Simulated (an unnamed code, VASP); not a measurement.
**Ge in VASP and in the unnamed code**

```
Ge
1.0
     4.07361    0.00000    0.00000
     0.00000    5.76095    0.00000
     0.00000    0.00000   18.03680
Ge
4
Direct
  0.00000 0.37155 0.44698
  0.50000 0.12845 0.44698
  0.50000 0.87155 0.55302
  0.00000 0.62845 0.55302
```

Alike in both runs: task single point; functional PBE; k mesh 8 × 5 × 1; occupations fermi-dirac, width 0.02 eV; no spin polarisation.

|  | VASP | unnamed code |
| --- | --- | --- |
| version | VASP 6.6.1 | unnamed code |
| potentials or method | VASP PAW PBE potentials, release 64 (Ge_d), cutoff 520 eV | all-electron LAPW, scalar-relativistic |

```csv
,VASP,unnamed code,unnamed code less VASP
rms of the force components (eV/Å),0.005,0.005,+0.0003
```

Atom by atom the forces differ by 0.002 eV/Å (rms over components). The unnamed code ran all-electron here, and VASP with PAW potentials. The unnamed code's warnings: slab cell height set, structure snapped to symmetry.

How long it took:

|  | VASP | unnamed code |
| --- | --- | --- |
| wall time | not given | 124 s |
| run on | 1 core | 1 thread |
| processor | Intel Xeon Platinum 8488C (Sapphire Rapids) | Arm Neoverse V2 |
| launch command | `mpirun -np 1 vasp_std > vasp.out` | `dft run input.yaml --threads 1 --pin off --max-ram 3584MiB --backend cpu --events-out ev --progress --plain --runs-dir out` |

Each time is that of a single run on a shared host, so it is rough. A run may also have computed things that aren't shown. The unnamed code was a development build.
